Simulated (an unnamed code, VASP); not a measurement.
# TaNb2O5: VASP beside the unnamed code

```
CELL_PARAMETERS angstrom
5.25173 0.00000 0.00000
0.00000 5.25173 0.00000
0.00000 0.00000 3.72944
ATOMIC_POSITIONS crystal
Ta 0.00000 0.00000 0.00000
Nb 0.00000 0.50000 0.50000
Nb 0.50000 0.00000 0.50000
O 0.73625 0.73625 0.00000
O 0.26375 0.73625 0.00000
O 0.73625 0.26375 0.00000
O 0.00000 0.00000 0.50000
O 0.26375 0.26375 0.00000
```

Change from the starting cell: species swapped into the Cs2MnF5 type (P4/mmm, No. 123).

Alike in both runs: functional PBE; k mesh 3 × 3 × 4; occupations gaussian, width 0.15 eV; no spin polarisation.

The unnamed code relaxed the structure, and its values are those at the end. VASP's run is a single point on that final structure, the one shown.

|  | VASP | unnamed code |
| --- | --- | --- |
| version | VASP 6.6.1 | unnamed code |
| potentials or method | VASP PAW PBE potentials, release 64 (Ta_sv_GW, Nb_sv, O) | scalar-relativistic, plane waves, PAW |
| plane-wave cutoff (eV) | 700 | 420 |
| valence electrons in the cell | 69 | 69 |

```csv
,VASP,unnamed code,unnamed code less VASP
gap on the k mesh at the Fermi level (eV),none,none,-
pressure (GPa),0.3,0.1,-0.20
rms of the force components (eV/Å),0.025,0.001,-0.0243
```

A gap of «none» marks a metal or a gap that the smearing closes.

The k mesh is coarse, so the values compare programs but aren't converged. Neither program's run includes spin-orbit coupling.

Run times:

|  | VASP | unnamed code |
| --- | --- | --- |
| wall time | not given | 37 s |
| run on | 1 core | 1 thread |
| processor | Intel Xeon Platinum 8259CL (Skylake/Cascade Lake) | Intel Xeon at 2.7 GHz |
| launch command | `mpirun -np 1 vasp_std > vasp.out` | `dft run input.yaml --threads 1 --pin off --max-ram 2560MiB --backend cpu --events-out ev --progress --plain --runs-dir out` |

Each run was timed once on a shared host, so it is rough. The unnamed code's time covers its whole relaxation, of 10 steps. The unnamed code was a development build. These times show the scale of the cost.
